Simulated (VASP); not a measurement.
BeTe, 2 atoms in the cell. The structure is orthorhombic, space group Imm2 (No. 44). Conventional cell: a = 3.960 Å, b = 4.040 Å, c = 5.657 Å, α = 90.00°, β = 90.00°, γ = 90.00°. Be (site symmetry mm2) has 4 Te at 2.44 to 2.46 Å within 3.2 Å. Within 3.2 Å of Te (site symmetry mm2) lie 4 Be at 2.44 to 2.46 Å. 

* Program: VASP 6.6.1
* Task: G0W0 quasiparticle levels
* Functional: PBE
* Potentials or basis: VASP PAW PBE potentials, release 64 (Be_GW, Te_GW)
* Cutoff: 500 eV
* k mesh: 4 × 4 × 4
* Occupations: gaussian, width 0.01 eV
* Spin: no spin polarisation
* Dipole correction: no
* GW scheme: G0W0
* GW iterations: 1
* Cutoff of the response function: 150
* Frequency points: 96
* Empty bands: 188
* Further INCAR settings: ALGO = EVGW0; EDIFF = 1e-08; NBANDS = 192

Potentials or basis: VASP PAW PBE potentials, release 64 (Be_GW, Te_GW).

The run is started by

```bash
$ cat potpaw_PBE.64/Be_GW/POTCAR potpaw_PBE.64/Te_GW/POTCAR > POTCAR
$ cp INCAR.step1 INCAR
$ mpirun -np 1 vasp_std > vasp.out
$ cp INCAR.step2 INCAR
$ mpirun -np 1 vasp_std > vasp.out
$ cp INCAR.step3 INCAR
$ mpirun -np 1 vasp_std > vasp.out
```

Hardware: 1 thread of Intel Xeon 8259CL, on a shared host.

Task: Estimate the wall time of this run.

Result: It took 15 min on 1 thread of Intel Xeon 8259CL, on a shared host, peak memory 0.69 GiB. Counts: k points 18.
